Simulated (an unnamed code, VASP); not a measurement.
**Two plane-wave programs on Al2Pt**

```
Al Pt
1.0
     0.00000    2.97311    2.97311
     2.97311    0.00000    2.97311
     2.97311    2.97311    0.00000
Al Pt
2 1
Direct
  0.25000 0.25000 0.25000
  0.75000 0.75000 0.75000
  0.00000 0.00000 0.00000
```

Alike in both runs: task single point; functional r2SCAN; k mesh 10 × 10 × 10; occupations gaussian, width 0.1 eV; no spin polarisation.

|  | VASP | unnamed code |
| --- | --- | --- |
| version | VASP 6.6.1 | unnamed code |
| potentials or method | VASP PAW PBE potentials, release 64 (Al, Pt) | scalar-relativistic, plane waves, PAW |
| plane-wave cutoff (eV) | 550 | 500 |
| valence electrons in the cell | 16 | 24 |

```tsv
	VASP	unnamed code	unnamed code less VASP
gap on the k mesh at the Fermi level (eV)	none	none	-
pressure (GPa)	-3.1	-2.9	+0.25
```

VASP's potentials were made for PBE, not for r2SCAN. A gap of «none» marks a metal or a gap that the smearing closes. VASP's potentials hold 16 valence electrons a cell and the unnamed code's 24, so a difference there can come from the potentials and not from the codes.

Neither program's run includes spin-orbit coupling.

Cost of the runs:

|  | VASP | unnamed code |
| --- | --- | --- |
| wall time | not given | 25 s |
| run on | 1 core | 1 thread |
| processor | Intel Xeon 8259CL | AMD EPYC 9R45 (Zen 5) |
| launch command | `mpirun -np 1 vasp_std > vasp.out` | `dft run input.yaml --threads 1 --pin off --max-ram 2560MiB --backend cpu --events-out ev --progress --plain --runs-dir out` |

Each time is that of a single run on a shared host, so it is rough. A time includes anything else that the run computed. The unnamed code was a development build.
